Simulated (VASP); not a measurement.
Write the native input for VASP 6.6.1 that does the following.

* Task: electric field gradients
* Functional: r2SCAN
* Potentials or basis: VASP PAW PBE potentials, release 64 (Rh_pv)
* Cutoff: 440 eV
* k mesh: 14 × 14 × 14
* Occupations: fermi-dirac, width 0.08 eV
* Spin: no spin polarisation
* Dipole correction: no
* Further INCAR settings: ALGO = Normal; EDIFF = 1e-08; NBANDS = 14

Crystal: Rh.

```
Rh
1.0
     2.53610    0.00000    0.00000
     0.00000    2.53610    0.00000
     0.00000    0.00000    2.53610
Rh
1
Direct
  0.00000 0.00000 0.00000
```

This isn't the form of Rh at room conditions, which is fcc.

These files were run (other wordings do the same):

POSCAR

```
Rh
1.0
    2.5361034544      0.0000000000      0.0000000000
    0.0000000000      2.5361034544      0.0000000000
    0.0000000000      0.0000000000      2.5361034544
Rh
1
Direct
    0.0000000000      0.0000000000      0.0000000000
```

INCAR.step1

```
SYSTEM = Rh
ALGO = Normal
EDIFF = 1E-5
ENCUT = 440
GGA = PE
GGA_COMPAT = .False.
ISMEAR = -1
LASPH = .True.
LCHARG = .False.
LREAL = .False.
LWAVE = .True.
NBANDS = 14
NELM = 120
PREC = Accurate
SIGMA = 0.08
```

INCAR.step2

```
SYSTEM = Rh
ALGO = Normal
EDIFF = 1E-8
ENCUT = 440
GGA_COMPAT = .False.
ISIF = 2
ISMEAR = -1
ISTART = 1
LASPH = .True.
LCHARG = .False.
LEFG = .True.
LMIXTAU = .True.
LREAL = .False.
LWAVE = .False.
METAGGA = R2SCAN
NBANDS = 14
NELM = 120
PREC = Accurate
SIGMA = 0.08
```

KPOINTS

```
k-points
0
Gamma
  14 14 14
  0 0 0
```

Potentials or basis: VASP PAW PBE potentials, release 64 (Rh_pv).

The run is started by

```bash
$ cat potpaw_PBE.64/Rh_pv/POTCAR > POTCAR
$ cp INCAR.step1 INCAR
$ mpirun -np 1 vasp_std > vasp.out
$ cp INCAR.step2 INCAR
$ mpirun -np 1 vasp_std > vasp.out
```

It gave:

```
Pressure                                : -4.7 GPa
Band gap on the k mesh                  : zero (an odd number of electrons rules out a gap without spin polarisation)
Largest electric field gradient by atom : under 0.05 V/Å² on every atom
```

Caveat: the cell stands under tension; the PAW data sets were made with another functional, which shifts forces and pressure a little.

It took 50 s on 1 thread of Intel Xeon 8481C (shared host), peak memory 0.14 GiB.
